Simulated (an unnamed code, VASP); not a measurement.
**N: VASP beside the unnamed code**

The input INCAR:

```
SYSTEM = N
PREC     = Accurate       ! precision mode
ENCUT    = 600            ! plane-wave cutoff, eV
EDIFF    = 1E-6           ! SCF threshold, eV
ISMEAR   = 0              ! smearing method
SIGMA    = 0.1            ! smearing width, eV
LREAL    = .FALSE.        ! projectors in reciprocal space
LASPH    = .TRUE.         ! aspherical terms in the spheres
NELM     = 80             ! most SCF steps
ALGO     = Normal         ! electronic algorithm
ISIF     = 3              ! what is computed and relaxed
LWAVE    = .FALSE.        ! write WAVECAR
LCHARG   = .FALSE.        ! write CHGCAR
GGA      = PE             ! functional
IBRION   = 2              ! ionic algorithm
NSW      = 90             ! ionic steps
EDIFFG   = -0.04          ! ionic threshold
```

The input KPOINTS:

```
Automatic mesh
0
G
  6 6 4
  0 0 0
```

The input POSCAR:

```
N
1.0
    2.3667967175     -1.5642715727      0.0000000000
    2.3667967175      1.5642715727      0.0000000000
    0.0000000000      0.0000000000      6.3810535897
N
4
Direct
    0.8500000000      0.1500000000      0.1170000000
    0.6500000000      0.3500000000      0.6170000000
    0.1500000000      0.8500000000      0.8830000000
    0.3500000000      0.6500000000      0.3830000000
```

Input for the unnamed code:

```yaml
crystal:
  lattice:
    - [2.3667967175, -1.5642715727, 0.0]
    - [2.3667967175, 1.5642715727, 0.0]
    - [0.0, 0.0, 6.3810535897]
  atoms:
    - { symbol: "N", position: [0.85, 0.15, 0.117] }
    - { symbol: "N", position: [0.65, 0.35, 0.617] }
    - { symbol: "N", position: [0.15, 0.85, 0.883] }
    - { symbol: "N", position: [0.35, 0.65, 0.383] }
basis:
  ecutwfc: 420
kpoints:
  mp_grid: { grid: [6, 6, 4] }
hamiltonian:
  xc: pbe
scf:
  occupations: { method: gaussian, width: 0.1 }
  lower_state_search: "off"
output:
  forces: true
  stress: true
  eigenvalues: true
relax:
  adjacent_minimum: "off"
  f_tol: 0.04
  max_steps: 70
  cell: { stress_tol: 0.4 }
```

Alike in both runs: task relaxation of cell and atoms; functional PBE; k mesh 6 × 6 × 4; occupations gaussian, width 0.1 eV; no spin polarisation.

```csv
,VASP,unnamed code
version,VASP 6.6.1,unnamed code
potentials or method,"VASP PAW PBE potentials, release 64 (N), cutoff 600 eV","scalar-relativistic, plane waves, PAW"
valence electrons in the cell,20,20
```

The unnamed code gave:

```
gap on the k mesh at the Fermi level, each at its own relaxed structure (eV) : 7.64
relaxed volume (Å³/atom)                                                     : 25.75
relaxed cell length with the largest relative difference (Å)                 : 3.850
```

Q: Which values does VASP return?

A: gap on the k mesh at the Fermi level, each at its own relaxed structure (eV): 7.02; relaxed volume (Å³/atom): 18.74; relaxed cell length with the largest relative difference (Å): 3.383.

One of these differences is far larger than is usual between the two programs; its cause wasn't traced.

Noted on VASP's run: the volume moved by over 15 %.
